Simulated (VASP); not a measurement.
Here is a VASP 6.6.1 calculation.

INCAR

```
PREC = Accurate ; ENCUT = 600
EDIFF = 1E-6 ; ISMEAR = 0
SIGMA = 0.15 ; LREAL = F
LASPH = T ; NELM = 120
ALGO = Normal ; ISIF = 2
LWAVE = F ; LCHARG = F
GGA = PE ; NBANDS = 26
GGA_COMPAT = F
```

The input KPOINTS:

```
Automatic mesh
0
Gamma
  3 3 2
```

The input POSCAR:

```
Mg2ZnS3
1.0
    3.5305575079      0.0000000000      0.0000000000
    0.0000000000      3.5305575079      0.0000000000
    0.0000000000      0.0000000000     10.9527746911
Mg Zn S
2 1 3
Direct
    0.5000000000      0.0000000000      0.6027289808
    0.0000000000      0.5000000000      0.3972710192
    0.5000000000      0.5000000000      0.0000000000
    0.5000000000      0.0000000000      0.3677550213
    0.0000000000      0.5000000000      0.6322449787
    0.0000000000      0.0000000000      0.0000000000
```

Potentials or basis: VASP PAW PBE potentials, release 64 (Mg, Zn, S).

Command:

```sh
$ cat potpaw_PBE.64/Mg/POTCAR potpaw_PBE.64/Zn/POTCAR potpaw_PBE.64/S/POTCAR > POTCAR
$ mpirun -np 1 vasp_std > vasp.out
```

Task: Predict the band gap on the k mesh.

Result: 0.85 eV (least direct gap 1.29 eV).

Task: Predict the pressure.

Result: 0.0 GPa.

Task: Estimate the largest force.

Result: 0.003 eV/Å.

Stress tensor (GPa, compression positive):
```
-0.03  0.00  0.00
 0.00 -0.03  0.00
 0.00  0.00  0.17
```

Caveat: the k points lie up to 0.59 Å⁻¹ apart. A k mesh can miss the band edges.

The PBE single point behind this (6 atoms in its input) took 33 s on one MPI rank of Intel Xeon 8481C. The host was shared, so the time is rough.
